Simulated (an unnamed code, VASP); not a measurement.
One calculation of Ta, two programs

The input INCAR:

```
PREC = Accurate
ENCUT = 520
EDIFF = 1E-6
ISMEAR = 1
SIGMA = 1.0
LREAL = F
LASPH = T
NELM = 80
ALGO = Normal
ISIF = 2
LWAVE = F
LCHARG = T
LELF = T
LVHAR = T
NBANDS = 12
```

The input KPOINTS:

```
Automatic mesh
0
Gamma
  14 14 14
```

The input POSCAR:

```
Ta
1.0
   -1.6276710318      1.6276710318      1.6276710318
    1.6276710318     -1.6276710318      1.6276710318
    1.6276710318      1.6276710318     -1.6276710318
Ta
1
Direct
    0.0000000000      0.0000000000      0.0000000000
```

Input for the unnamed code:

```yaml
crystal:
  lattice:
    - [-1.6276710318, 1.6276710318, 1.6276710318]
    - [1.6276710318, -1.6276710318, 1.6276710318]
    - [1.6276710318, 1.6276710318, -1.6276710318]
  atoms:
    - { symbol: Ta, position: [0.0, 0.0, 0.0] }
hamiltonian:
  xc: lda
  pseudopotentials:
    kind: paw
    paw:
      Ta: "pseudopotentials/Ta.paw"
basis:
  ecutwfc: 420
  fft_grid_basis: typed
kpoints:
  mp_grid: { grid: [14, 14, 14], shift: [0, 0, 0] }
magnetization:
  spin_polarized: false
scf:
  occupations: { method: methfessel_paxton, width: 1.0 }
  lower_state_search: "off"
output:
  stress: true
```

Alike in both runs: task single point; functional LDA; k mesh 14 × 14 × 14; occupations methfessel-paxton of order 1, width 1 eV; no spin polarisation.

|  | VASP | unnamed code |
| --- | --- | --- |
| version | VASP 6.6.1 | unnamed code |
| potentials or method | VASP PAW LDA potentials, release 64 (Ta_pv), cutoff 520 eV | plane waves (420 eV) with PAW, scalar-relativistic |
| valence electrons in the cell | 11 | 13 |

The unnamed code gave:

```
pressure (GPa) : -0.4
```

Question: Which values does VASP return?

Answer: Pressure (GPa): 0.5.

LDA's correlation is that of Perdew and Zunger in VASP and of Perdew and Wang (1992) in the unnamed code. VASP's potentials hold 11 valence electrons a cell and the unnamed code's 13, so a difference there can come from the potentials and not from the codes.

Spin-orbit coupling is off throughout.

How long it took:

|  | unnamed code | VASP |
| --- | --- | --- |
| wall time | 0.77 s | not given |
| run on | 2 threads | 1 core |
| processor | Arm Neoverse V1 | Intel Xeon 6975P-C |
| launch command | `dft run input.yaml --threads 2 --pin off --max-ram 5120MiB --backend cpu --events-out ev --progress --plain --runs-dir out` | `mpirun -np 1 vasp_std > vasp.out` |

Each run was timed once on a shared host, so it is rough. A time includes anything else that the run computed. The unnamed code was a development build.
